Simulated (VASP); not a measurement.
B:

```xyz
12
Lattice="2.4540 1.4168 4.1885 -2.4540 1.4168 4.1885 0.0000 -2.8336 4.1885" Properties=species:S:1:pos:R:3 pbc="T T T"
B    -1.5875    0.9165    2.8402
B     0.0000   -1.8331    2.8402
B     1.5875    0.9165    2.8402
B     1.5875   -0.9165    9.7254
B     0.0000    1.8331    9.7254
B    -1.5875   -0.9165    9.7254
B    -1.0103    0.5833    4.4964
B     0.0000   -1.1666    4.4964
B     1.0103    0.5833    4.4964
B     1.0103   -0.5833    8.0692
B     0.0000    1.1666    8.0692
B    -1.0103   -0.5833    8.0692
```

* Program: VASP 6.6.1
* Task: relaxation of cell and atoms
* Functional: PBEsol
* Potentials or basis: VASP PAW PBE potentials, release 64 (B)
* Cutoff: 500 eV
* k mesh: 8 × 8 × 8
* Occupations: gaussian, width 0.05 eV
* Spin: no spin polarisation

At the start: pressure -2.6 GPa; volume 7.28 Å³/atom.

Q: How do energy, volume and symmetry change on relaxing?

A: Over 8 steps the energy falls by 5.1 meV/atom and the volume is 7.16 Å³/atom (-1.7 %); space group R-3m (No. 166, to 0.1 Å) before and after.

Step by step:
| step | energy change (eV) | largest force (eV/Å) | pressure (GPa) | volume (Å³) |
| --- | --- | --- | --- | --- |
| 1 | 0.0000 | 0.8295 | -2.58 | 87.38 |
| 2 | 0.0364 | 1.3816 | -0.17 | 85.90 |
| 3 | -0.0542 | 0.1041 | -1.75 | 86.71 |
| 4 | -0.0603 | 0.0764 | 0.63 | 85.74 |
| 5 | -0.0607 | 0.0498 | 0.16 | 85.93 |
| 6 | -0.0613 | 0.0170 | -0.06 | 85.93 |
| 7 | -0.0613 | 0.0130 | -0.04 | 85.93 |
| 8 | -0.0614 | 0.0049 | 0.02 | 85.91 |

Final structure:
```xyz
12
Lattice="2.4392 1.4083 4.1683 -2.4392 1.4083 4.1683 0.0000 -2.8165 4.1683" Properties=species:S:1:pos:R:3 pbc="T T T"
B    -1.5685    0.9056    2.8137
B     0.0000   -1.8112    2.8137
B     1.5685    0.9056    2.8137
B     1.5685   -0.9056    9.6912
B     0.0000    1.8112    9.6912
B    -1.5685   -0.9056    9.6912
B    -0.9952    0.5746    4.4727
B     0.0000   -1.1492    4.4727
B     0.9952    0.5746    4.4727
B     0.9952   -0.5746    8.0322
B     0.0000    1.1492    8.0322
B    -0.9952   -0.5746    8.0322
```

Caveat: the PAW data sets were made with another functional, which shifts forces and pressure a little.

The PBEsol cell relaxation behind this (12 atoms in its input) took 6.7 min of wall time on one MPI rank of virtual AMD Turin. Launch command: `mpirun -np 1 vasp_std > vasp.out`. The host was shared, so the time is rough.
